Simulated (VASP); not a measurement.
# Si3Ge (P-3m1) in VASP: single point with PBE

Aim: the single point of Si3Ge with PBE.

All numbers are computed with VASP 6.6.1; they aren't measurements. Logs are shortened: lines on timing, memory, paths and dates and some standing lists are left out, and cuts for length are marked.

### 1 The cell of the first run

Symmetry: P-3m1, No. 164, trigonal system. Conventional cell: a = 4.481 Å, b = 4.481 Å, c = 7.939 Å, α = 90.00°, β = 90.00°, γ = 120.00°. Within 3.3 Å of Si (site symmetry 3m) lie 10 Si at 2.51 to 2.88 Å and 3 Ge at 2.98 Å. Si (site symmetry 3m) has 4 Si at 2.45 to 2.85 Å and 4 Ge at 2.60 to 2.75 Å within 3.2 Å. Si (site symmetry 3m) has 10 Si at 2.45 to 2.88 Å and 1 Ge at 2.74 Å within 3.2 Å. Ge (site symmetry 3m) has 8 Si at 2.60 to 2.98 Å within 3.4 Å.

The cell was generated, and may not be a known phase.

### 2 Single point, PBE

INCAR

```
ALGO = Normal ; EDIFF = 1E-6
ENCUT = 500 ; GGA = PE
GGA_COMPAT = F ; ISIF = 2
ISMEAR = 0 ; LASPH = T
LCHARG = F ; LREAL = F
LWAVE = F ; NBANDS = 36
NELM = 120 ; PREC = Accurate
SIGMA = 0.2
```

KPOINTS

```
k-points
0
Gamma
  4 4 2
```

POSCAR

```
Si3Ge
1.0
    4.4809914843      0.0000000000      0.0000000000
   -2.2404957422      3.8806524596      0.0000000000
    0.0000000000      0.0000000000      7.9386748710
Si Ge
6 2
Direct
    0.0000000000      0.0000000000      0.1577837007
    0.0000000000      0.0000000000      0.8422162993
    0.3333333333      0.6666666667      0.6910521734
    0.6666666667      0.3333333333      0.3089478266
    0.3333333333      0.6666666667      0.9993338307
    0.6666666667      0.3333333333      0.0006661693
    0.3333333333      0.6666666667      0.3445987485
    0.6666666667      0.3333333333      0.6554012515
```

Potentials or basis: VASP PAW PBE potentials, release 64 (Si, Ge_d).

Run with:

```sh
cat potpaw_PBE.64/Si/POTCAR potpaw_PBE.64/Ge_d/POTCAR > POTCAR
mpirun -np 1 vasp_std > vasp.out
```

OUTCAR:

```text
EDIFF = 1E-6
   ENCUT = 500
   GGA = PE
   ISIF = 2
   ISMEAR = 0
   LASPH = T
   LREAL = F
   NELM = 120
   PREC = Accurate

 ion  position               nearest neighbor table
   1  0.000  0.000  0.158-   2 2.51   4 2.85   4 2.85   4 2.85   6 2.87   6 2.87   6 2.87   5 2.88
                             5 2.88   5 2.88   7 2.98   7 2.98   7 2.98
   2  0.000  0.000  0.842-   1 2.51   3 2.85   3 2.85   3 2.85   5 2.87   5 2.87   5 2.87   6 2.88
                             6 2.88   6 2.88   8 2.98   8 2.98   8 2.98
   3  0.333  0.667  0.691-   5 2.45   8 2.60   8 2.60   8 2.60   7 2.75   2 2.85   2 2.85   2 2.85

   4  0.667  0.333  0.309-   6 2.45   7 2.60   7 2.60   7 2.60   8 2.75   1 2.85   1 2.85   1 2.85

   5  0.333  0.667  0.999-   3 2.45   6 2.59   6 2.59   6 2.59   7 2.74   2 2.87   2 2.87   2 2.87
                             1 2.88   1 2.88   1 2.88
   6  0.667  0.333  0.001-   4 2.45   5 2.59   5 2.59   5 2.59   8 2.74   1 2.87   1 2.87   1 2.87
                             2 2.88   2 2.88   2 2.88
   7  0.333  0.667  0.345-   4 2.60   4 2.60   4 2.60   5 2.74   3 2.75   1 2.98   1 2.98   1 2.98

   8  0.667  0.333  0.655-   3 2.60   3 2.60   3 2.60   6 2.74   4 2.75   2 2.98   2 2.98   2 2.98

  LATTYP: Found a hexagonal cell.
 ALAT       =     4.4809914843
 C/A-ratio  =     1.7716335545

  Lattice vectors:

 A1 = (   4.4809914843,   0.0000000000,   0.0000000000)
 A2 = (  -2.2404957422,   3.8806524596,   0.0000000000)
 A3 = (   0.0000000000,   0.0000000000,   7.9386748710)

Analysis of symmetry for initial positions (statically):
=====================================================================
 Subroutine PRICEL returns:
 Original cell was already a primitive cell.

 Routine SETGRP: Setting up the symmetry group for a
 hexagonal supercell.

 Subroutine GETGRP returns: Found 12 space group operations
 (whereof 12 operations were pure point group operations)
 out of a pool of 24 trial point group operations.

The static configuration has the point symmetry D_3d.

Analysis of symmetry for dynamics (positions and initial velocities):
=====================================================================
 Subroutine PRICEL returns:
 Original cell was already a primitive cell.

 Routine SETGRP: Setting up the symmetry group for a
 hexagonal supercell.

 Subroutine GETGRP returns: Found 12 space group operations
 (whereof 12 operations were pure point group operations)
 out of a pool of 24 trial point group operations.

The dynamic configuration has the point symmetry D_3d.

 Subroutine INISYM returns: Found 12 space group operations
 (whereof 12 operations are pure point group operations),
 and found     1 'primitive' translations

----------------------------------------------------------------------------------------

                                     Primitive cell

  volume of cell :     138.0470

  direct lattice vectors                    reciprocal lattice vectors
     4.480991484  0.000000000  0.000000000     0.223164896  0.128844313  0.000000000
    -2.240495742  3.880652460  0.000000000     0.000000000  0.257688626  0.000000000
     0.000000000  0.000000000  7.938674871     0.000000000  0.000000000  0.125965607

  length of vectors
     4.480991484  4.480991484  7.938674871     0.257688626  0.257688626  0.125965607

  position of ions in fractional coordinates (direct lattice)
     0.000000000  0.000000000  0.157783701
     0.000000000  0.000000000  0.842216299
     0.333333333  0.666666667  0.691052173
     0.666666667  0.333333333  0.308947827
     0.333333333  0.666666667  0.999333831
     0.666666667  0.333333333  0.000666169
     0.333333333  0.666666667  0.344598748
     0.666666667  0.333333333  0.655401252

  ion indices of the primitive-cell ions
   primitive index   ion index
                 1           1
                 2           2
                 3           3
                 4           4
                 5           5
                 6           6
                 7           7
                 8           8

----------------------------------------------------------------------------------------

 KPOINTS: k-points

Automatic generation of k-mesh.
 Grid dimensions read from file:
 generate k-points for:    4    4    2

 Generating k-lattice:

  Cartesian coordinates                     Fractional coordinates (reciprocal lattice)
     0.055791224  0.032211078  0.000000000     0.250000000  0.000000000  0.000000000
     0.000000000  0.064422156  0.000000000     0.000000000  0.250000000  0.000000000
     0.000000000  0.000000000  0.062982804     0.000000000  0.000000000  0.500000000

  Length of vectors
     0.064422156  0.064422156  0.062982804

  Shift w.r.t. Gamma in fractional coordinates (k-lattice)
     0.000000000  0.000000000  0.000000000

 Subroutine IBZKPT returns following result:
 ===========================================

 Found      8 irreducible k-points:

 Following reciprocal coordinates:
            Coordinates               Weight
  0.000000  0.000000  0.000000      1.000000
  0.250000  0.000000  0.000000      6.000000
  0.500000  0.000000  0.000000      3.000000
  0.250000  0.250000  0.000000      6.000000
  0.000000  0.000000  0.500000      1.000000
  0.250000  0.000000  0.500000      6.000000
  0.500000  0.000000  0.500000      3.000000
  0.250000  0.250000  0.500000      6.000000
   k-points           NKPTS =      8   k-points in BZ     NKDIM =      8   number of bands    NBANDS=     36
   number of dos      NEDOS =    301   number of ions     NIONS =      8
   total plane-waves  NPLWV =  77760
   dimension x,y,z NGX =    36 NGY =   36 NGZ =   60
   dimension x,y,z NGXF=    72 NGYF=   72 NGZF=  120
   ions per type =               6   2
   NGX,Y,Z   is equivalent  to a cutoff of  13.36, 13.36, 12.56 a.u.
   NGXF,Y,Z  is equivalent  to a cutoff of  26.71, 26.71, 25.13 a.u.
 SYSTEM =  unknown system
   PREC   = accura    normal or accurate (medium, high low for compatibility)
   ISTART =      0    job   : 0-new  1-cont  2-samecut
   ICHARG =      2    charge: 1-file 2-atom 10-const
   ISPIN  =      1    spin polarized calculation?
   LNONCOLLINEAR =      F non collinear calculations
   LSORBIT =      F    spin-orbit coupling
   LASPH  =      T    aspherical Exc in radial PAW
   ENCUT  =  500.0 eV  36.75 Ry    6.06 a.u.   8.17  8.17 14.47*2*pi/ulx,y,z
   NELM   =    120;   NELMIN=  2; NELMDL= -5     # of ELM steps
   EDIFF  = 0.1E-05   stopping-criterion for ELM
   LREAL  =      F    real-space projection
   EDIFFG = 0.1E-04   stopping-criterion for IOM
   NSW    =      0    number of steps for IOM
   IBRION =     -1    ionic relax: 0-MD 1-quasi-New 2-CG
   NFREE  =      0    steps in history (QN), initial steepest desc. (CG)
   ISIF   =      2    stress and relaxation
   ISYM   =      2    0-nonsym 1-usesym 2-fastsym
   POTIM  = 0.5000    time-step for ionic-motion
   TEBEG  =    0.0;   TEEND  =   0.0 temperature during run
   PSTRESS=    0.0 pullay stress
   NELECT =      52.0000    total number of electrons
   NUPDOWN=      -1.0000    fix difference up-down
   EMIN   =  10.00;   EMAX   =-10.00  energy-range for DOS
   EFERMI =   0.00;   METHOD = LEGACY
   ISMEAR =     0;   SIGMA  =   0.20  broadening in eV -4-tet -1-fermi 0-gaus
   EFERMI_NEDOS =   21; number of points for ismear=-14 and -15
   IALGO  =     38    algorithm
   IMIX   =      4    mixing-type and parameters
     AMIX     =   0.40;   BMIX     =  1.00
     AMIX_MAG =   1.60;   BMIX_MAG =  1.00
  volume/ion in A,a.u.               =      17.26       116.45
  Fermi-wavevector in a.u.,A,eV,Ry     =   1.182316  2.234254 19.019199  1.397872
  Thomas-Fermi vector in A             =   2.318573
   LORBIT       =      0    0 simple, 1 ext, 2 COOP (PROOUT), +10 PAW based schemes
   GGA     = PE    functional components
   LHFCALC =     F    Hartree Fock is set to
   AEXX    =    0.0000 exact exchange contribution
   IVDW    =     0    specifies the selected vdW correction
   LEPSILON=     F    determine dielectric tensor
   LRPA    =     F    only Hartree local field effects (RPA)
 non-spin polarized calculation
 Gauss-broadening in eV      SIGMA  =   0.20
  energy-cutoff  :      500.00
  volume of cell :      138.05
 maximum number of plane-waves:      3518
 NGX is ok and might be reduce to    36

 number of electron      52.0000018 magnetization

 Free energy of the ion-electron system (eV)
  ---------------------------------------------------
  ext. energy  EPLUGINS =         0.00000000
  ---------------------------------------------------
  free energy    TOTEN  =       -38.21060910 eV

  energy without entropy =      -38.15736998  energy(sigma->0) =      -38.18398954

 E-fermi :   7.6448     XC(G=0): -10.6083

 val. band max:        7.6367603493   @ k =   0.2500   0.2500   0.0000
 cond. band min:       7.7526046917   @ k =   0.0000   0.0000   0.5000
 fundamental gap:      0.1158443424
 Fermi energy:         7.6447683687

 k-point     1 :       0.0000    0.0000    0.0000
  band No.  band energies     occupation
      1     -16.8471      2.00000
      2     -16.8392      2.00000
      3     -16.8313      2.00000
      4     -16.8313      2.00000
      5     -16.8298      2.00000
      6     -16.8298      2.00000
[... 28 lines left out ...]
     35      11.9801      0.00000
     36      12.8564      0.00000

 k-point     2 :       0.2500    0.0000    0.0000
  band No.  band energies     occupation
      1     -16.8458      2.00000
      2     -16.8397      2.00000
      3     -16.8311      2.00000
      4     -16.8303      2.00000
      5     -16.8292      2.00000
      6     -16.8282      2.00000
[... 28 lines left out ...]
     35      11.4542      0.00000
     36      12.1721      0.00000
[... 193 lines left out ...]
     35      12.3714      0.00000
     36      12.4228      0.00000

 k-point     8 :       0.2500    0.2500    0.5000
  band No.  band energies     occupation
      1     -16.8437      2.00000
      2     -16.8408      2.00000
      3     -16.8317      2.00000
      4     -16.8285      2.00000
      5     -16.8283      2.00000
      6     -16.8260      2.00000
[... 28 lines left out ...]
     35      12.2616      0.00000
     36      12.7915      0.00000

------------------------ aborting loop because EDIFF is reached ----------------------------------------

  FORCE on cell =-STRESS in cart. coord.  units (eV):
  Direction    XX          YY          ZZ          XY          YZ          ZX
  --------------------------------------------------------------------------------------
  -------------------------------------------------------------------------------------
  Total       -0.1475687     -0.1475687     -0.2408057      0.0000000      0.0000000      0.0000000
  in kB       -1.7126867     -1.7126867     -2.7947979      0.0000000      0.0000000      0.0000000
  external PRESSURE =      -2.0733905 kB  Pullay stress =       0.0000000 kB

 VOLUME and BASIS-vectors are now :
 -----------------------------------------------------------------------------
  energy-cutoff  :      500.00
  volume of cell :      138.05
      direct lattice vectors                 reciprocal lattice vectors
     4.480991484  0.000000000  0.000000000     0.223164896  0.128844313  0.000000000
    -2.240495742  3.880652460  0.000000000     0.000000000  0.257688626  0.000000000
     0.000000000  0.000000000  7.938674871     0.000000000  0.000000000  0.125965607

 POSITION                                       TOTAL-FORCE (eV/Angst)
 -----------------------------------------------------------------------------------
      0.00000      0.00000      1.25259         0.000000     -0.000000      0.007917
      0.00000      0.00000      6.68608         0.000000      0.000000     -0.007917
     -0.00000      2.58710      5.48604        -0.000000      0.000000     -0.019722
      2.24050      1.29355      2.45264         0.000000     -0.000000      0.019722
     -0.00000      2.58710      7.93339         0.000000      0.000000      0.059423
      2.24050      1.29355      0.00529         0.000000     -0.000000     -0.059423
     -0.00000      2.58710      2.73566         0.000000     -0.000000     -0.013012
      2.24050      1.29355      5.20302        -0.000000      0.000000      0.013012
 -----------------------------------------------------------------------------------
    total drift:                               -0.000000      0.000000     -0.000000

  FREE ENERGIE OF THE ION-ELECTRON SYSTEM (eV)
  ---------------------------------------------------
  free  energy   TOTEN  =       -38.2106091043 eV

  energy  without entropy=      -38.1573699824  energy(sigma->0) =      -38.18398954
```

Run time: 37 s. Hardware: 1 thread of Intel Xeon 8481C, shared host; peak memory 0.26 GiB.

What came out:

| Quantity | Value |
| --- | --- |
| Free energy | -38.2106 eV |
| Pressure | -0.2 GPa |
| Largest force | 0.059 eV/Å |
| Band gap on the k mesh | zero (bands 26 and 27 overlap by 2.27 eV) |

Forces in eV/Å, atoms in the order of the input:
```
Si   0.000  0.000  0.008
Si   0.000  0.000 -0.008
Si   0.000  0.000 -0.020
Si   0.000  0.000  0.020
Si   0.000  0.000  0.059
Si   0.000  0.000 -0.059
Ge   0.000  0.000 -0.013
Ge   0.000  0.000  0.013
```

Levels at points of the mesh, in eV from the Fermi level:
```csv
k point,band 23,band 24,band 25,band 26,band 27,band 28,band 29,band 30
"(0.00, 0.00, 0.00)",-2.42,-1.70,-1.70,-1.34,-1.34,-1.28,-1.04,-1.04
"(0.50, 0.00, 0.00)",-2.15,-1.58,-1.08,0.40,2.46,2.50,2.63,2.78
"(0.00, 0.00, 0.50)",-2.66,-1.60,-1.32,-1.32,-0.39,-0.18,-0.18,0.11
"(0.50, 0.00, 0.50)",-1.55,-1.36,0.43,0.93,2.12,2.53,2.84,2.96
```

Caveat: the k points lie up to 0.40 Å⁻¹ apart, too coarse for converged energies and pressures of a metal.

The gap in the log of VASP goes by the Fermi energy; the results here count the filled bands.